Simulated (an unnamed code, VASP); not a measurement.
# Two plane-wave programs on SrGe2Mo2

```
Sr Ge Mo
1.0
     3.89699    0.00000    0.00000
     0.00000    3.89699    0.00000
     0.00000    0.00000    7.05543
Sr Ge Mo
1 2 2
Direct
  0.50000 0.50000 0.69814
  0.50000 0.50000 0.99503
  0.50000 0.50000 0.33134
  0.50000 0.00000 0.26959
  0.00000 0.50000 0.26959
```

Alike in both runs: task relaxation of cell and atoms; functional PBE; k mesh 4 × 4 × 4; occupations gaussian, width 0.1 eV; no spin polarisation.

|  | VASP | unnamed code |
| --- | --- | --- |
| version | VASP 6.6.1 | unnamed code |
| potentials or method | VASP PAW PBE potentials, release 64 (Sr_sv, Ge_d, Mo_sv) | scalar-relativistic, plane waves, PAW |
| plane-wave cutoff (eV) | 600 | 420 |
| valence electrons in the cell | 66 | 66 |

VASP gave:

- gap on the k mesh at the Fermi level, each at its own relaxed structure (eV): none
- relaxed volume (Å³/atom): 27.60
- relaxed length of the cell vector where the two differ most in proportion (Å): 10.212

Problem. Estimate the unnamed code's values.

Solution. gap on the k mesh at the Fermi level, each at its own relaxed structure (eV): none; relaxed volume (Å³/atom): 27.67; relaxed length of the cell vector where the two differ most in proportion (Å): 10.271.

A gap of «none» marks a metal or a gap that the smearing closes.

The k mesh is coarse, so the values compare programs but aren't converged. Noted on VASP's run: the volume moved by over 15 %.

Cost of the runs:

- unnamed code: 72 s of wall time on 1 thread of an Intel Xeon 6975P-C (Granite Rapids), started by `dft run input.yaml --threads 1 --pin off --max-ram 2560MiB --backend cpu --events-out ev --progress --plain --runs-dir out`.

Each time is that of a single run on a shared host, so it is rough. The unnamed code's time covers its whole relaxation, of 18 steps. The unnamed code was a development build.
